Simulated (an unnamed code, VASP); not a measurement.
## One calculation of TiO2, two programs

```
Ti O
1.0
     2.67116   -2.67125   -0.01926
     2.67116    2.67125   -0.01926
    -2.63534    0.00000    4.59551
Ti O
2 4
Direct
  0.12497 0.87503 0.25000
  0.87503 0.12497 0.75000
  0.33228 0.08225 0.66454
  0.66772 0.91775 0.33546
  0.91775 0.66772 0.83546
  0.08225 0.33228 0.16454
```

Change from the starting cell: strain -0.0450 x Voigt [0, 0, 1, 0, 0, 0], atoms carried along.

Alike in both runs: task single point; functional r2SCAN; k mesh 6 × 6 × 6; occupations gaussian, width 0.05 eV; no spin polarisation.

```csv
,VASP,unnamed code
version,VASP 6.6.1,unnamed code
potentials or method,"VASP PAW PBE potentials, release 64 (Ti_sv, O)","scalar-relativistic, plane waves, PAW"
plane-wave cutoff (eV),520,500
valence electrons in the cell,48,48
```

VASP gave:

* gap on the k mesh at the Fermi level (eV): 2.67
* least direct gap on the mesh (eV): 2.96
* pressure (GPa): 14.3
* traceless stress, the component that is largest in VASP (GPa): 11.24
* rms of the force components (eV/Å): 0.549

Q: What did the unnamed code give for the same quantities?

A: gap on the k mesh at the Fermi level (eV): 2.65; least direct gap on the mesh (eV): 2.94; pressure (GPa): 12.8; traceless stress, the component that is largest in VASP (GPa): 11.00; rms of the force components (eV/Å): 0.524.

VASP's potentials were made for PBE, not for r2SCAN. Atom by atom the forces differ by 0.024 eV/Å (rms over components). With one functional, cell and mesh, what is left measures potentials, basis and numerics.

Time and hardware:

|  | VASP | unnamed code |
| --- | --- | --- |
| wall time | not given | 37 s |
| run on | 1 core | 1 thread |
| processor | Intel Xeon 8259CL | Intel Xeon at 2.5 GHz (Skylake/Cascade Lake) |
| launch command | `mpirun -np 1 vasp_std > vasp.out` | `dft run input.yaml --threads 1 --pin off --max-ram 2560MiB --backend cpu --events-out ev --progress --plain --runs-dir out` |

Each time is that of a single run on a shared host, so it is rough. A run may also have computed things that aren't shown. The unnamed code was a development build.
